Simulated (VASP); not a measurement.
A run of VASP 6.6.1:

File INCAR:

```
SYSTEM = As2Se
ALGO = Normal
EDIFF = 1E-7
ENCUT = 520
GGA = PE
ISIF = 2
ISMEAR = 0
LASPH = .True.
LCHARG = .False.
LREAL = .False.
LWAVE = .False.
NBANDS = 15
NELM = 60
PREC = Accurate
SIGMA = 0.1
```

KPOINTS

```
k-points
0
Gamma
  6 6 4
  0 0 0
```

Contents of POSCAR:

```
As2Se
1.0
    3.6501400244      0.0000000000      0.0000000000
    0.0000000000      3.6501400244      0.0000000000
    0.0000000000      0.0000000000      5.1723631318
As Se
2 1
Direct
    0.5000000000      0.0000000000      0.8908609648
    0.0000000000      0.5000000000      0.1091390352
    0.0000000000      0.0000000000      0.5000000000
```

Potentials or basis: VASP PAW PBE potentials, release 64 (As, Se).

The run is started by

```sh
$ cat potpaw_PBE.64/As/POTCAR potpaw_PBE.64/Se/POTCAR > POTCAR
$ mpirun -np 1 vasp_std > vasp.out
```

Hardware: 1 thread of AMD EPYC 7R13 Processor (Zen 3), with other jobs on the host.

Q: How long does it take, and how much memory?

A: Run time: 30 s on 1 thread of AMD EPYC 7R13 Processor (Zen 3), with other jobs on the host, peak memory 0.16 GiB. Counts: scf iterations 14, k points 30.
